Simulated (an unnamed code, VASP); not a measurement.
# One calculation of ZrN, two programs

```xyz
2
Lattice="0.0000 2.2888 2.2888 2.2888 0.0000 2.2888 2.2888 2.2888 0.0000" Properties=species:S:1:pos:R:3 pbc="T T T"
Zr    0.0000    0.0000    0.0000
N     2.2888    2.2888    2.2888
```

Alike in both runs: functional r2SCAN; dispersion rVV10; k mesh 16 × 16 × 16; occupations gaussian, width 0.1 eV; no spin polarisation.

The unnamed code relaxed the structure, and its values are those at the end. VASP's run is a single point on that final structure, the one shown.

```csv
,VASP,unnamed code
version,VASP 6.6.1,unnamed code
potentials or method,"VASP PAW PBE potentials, release 64 (Zr_sv, N)","scalar-relativistic, plane waves, PAW"
plane-wave cutoff (eV),660,500
valence electrons in the cell,17,17
```

```tsv
	VASP	unnamed code	unnamed code less VASP
gap on the k mesh at the Fermi level (eV)	none	none	-
pressure (GPa)	0.5	0.0	-0.49
```

VASP's potentials were made for PBE, not for r2SCAN. A gap of «none» marks a metal or a gap that the smearing closes.

Cost of the runs:

|  | unnamed code | VASP |
| --- | --- | --- |
| wall time | 11 s | not given |
| run on | 4 threads | 1 core |
| processor | Intel Xeon Platinum 8259CL (Skylake/Cascade Lake) | Intel Xeon 8259CL |
| launch command | `dft run input.yaml --threads 4 --pin off --max-ram 10240MiB --backend cpu --events-out ev --progress --plain --runs-dir out` | `mpirun -np 1 vasp_std > vasp.out` |

Each run was timed once on a host shared with other jobs, which can slow it. The unnamed code's time covers its whole relaxation, of 5 steps. The unnamed code was a development build.
